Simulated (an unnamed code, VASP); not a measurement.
Pb: VASP beside the unnamed code

The input POSCAR:

```
Pb
1.0
    0.0000000000      2.5075897876      2.5075897876
    2.5075897876      0.0000000000      2.5075897876
    2.5075897876      2.5075897876      0.0000000000
Pb
1
Direct
    0.0000000000      0.0000000000      0.0000000000
```

The input INCAR.step1:

```
SYSTEM = Pb
ALGO     = Normal         ! electronic algorithm
EDIFF    = 1E-5           ! SCF threshold, eV
ENCUT    = 520            ! plane-wave cutoff, eV
GGA      = PE             ! functional
ISIF     = 2              ! what is computed and relaxed
ISMEAR   = -1             ! smearing method
LASPH    = .True.         ! aspherical terms in the spheres
LCHARG   = .False.        ! write CHGCAR
LREAL    = .False.        ! projectors in reciprocal space
LWAVE    = .True.         ! write WAVECAR
NBANDS   = 13             ! bands
NELM     = 100            ! most SCF steps
PREC     = Accurate       ! precision mode
SIGMA    = 0.05           ! smearing width, eV
```

The input INCAR.step2:

```
SYSTEM = Pb
ALGO     = Normal         ! electronic algorithm
EDIFF    = 1E-6           ! SCF threshold, eV
ENCUT    = 520            ! plane-wave cutoff, eV
GGA      = PE             ! functional
HFSCREEN = 0.2079         ! screening, 1/A
ISIF     = 2              ! what is computed and relaxed
ISMEAR   = -1             ! smearing method
ISTART   = 1            
LASPH    = .True.         ! aspherical terms in the spheres
LCHARG   = .False.        ! write CHGCAR
LHFCALC  = .True.         ! exact exchange
LREAL    = .False.        ! projectors in reciprocal space
LWAVE    = .False.        ! write WAVECAR
NBANDS   = 13             ! bands
NELM     = 100            ! most SCF steps
PREC     = Accurate       ! precision mode
PRECFOCK = Normal       
SIGMA    = 0.05           ! smearing width, eV
```

Contents of KPOINTS:

```
k-points
0
Gamma
  5 5 5
  0 0 0
```

Contents of input.yaml:

```yaml
crystal:
  lattice:
    - [0.0, 2.5075897876, 2.5075897876]
    - [2.5075897876, 0.0, 2.5075897876]
    - [2.5075897876, 2.5075897876, 0.0]
  atoms:
    - { symbol: Pb, position: [0.0, 0.0, 0.0] }
hamiltonian:
  xc: hse06
  pseudopotentials: { kind: paw }
kpoints:
  mp_grid: { grid: [5, 5, 5] }
scf:
  occupations: { method: fermi_dirac, width: 0.05 }
output:
  forces: true
  stress: true
  eigenvalues: true
```

Alike in both runs: task single point; functional HSE06; k mesh 5 × 5 × 5; occupations fermi-dirac, width 0.05 eV; no spin polarisation.

|  | VASP | unnamed code |
| --- | --- | --- |
| version | VASP 6.6.1 | unnamed code |
| potentials or method | VASP PAW PBE potentials, release 64 (Pb_d) | unnamed-code PAW |
| plane-wave cutoff (eV) | 520 | 420 |
| valence electrons in the cell | 14 | 14 |

|  | VASP | unnamed code | unnamed code less VASP |
| --- | --- | --- | --- |
| gap on the k mesh at the Fermi level (eV) | none | none | - |
| pressure (GPa) | -1.4 | -1.3 | +0.07 |

A gap of «none» marks a metal or a gap that the smearing closes. With one functional, cell and mesh, what is left measures potentials, basis and numerics.

The k mesh is coarse, so the values compare programs but aren't converged. Neither program's run includes spin-orbit coupling.

How long it took:

|  | VASP | unnamed code |
| --- | --- | --- |
| wall time | not given | 5.3 s |
| run on | 1 core | 2 threads |
| processor | Intel Xeon Platinum 8259CL (Skylake/Cascade Lake) | AMD EPYC 9R14 (Zen 4) |
| launch command | `mpirun -np 1 vasp_std > vasp.out` | `dft run input.yaml --threads 2 --pin off --max-ram 5632MiB --backend cpu --events-out ev --progress --plain --runs-dir out` |

Each run was timed once on a host shared with other jobs, which can slow it. A time includes anything else that the run computed. The unnamed code was a development build. These times show the scale of the cost.
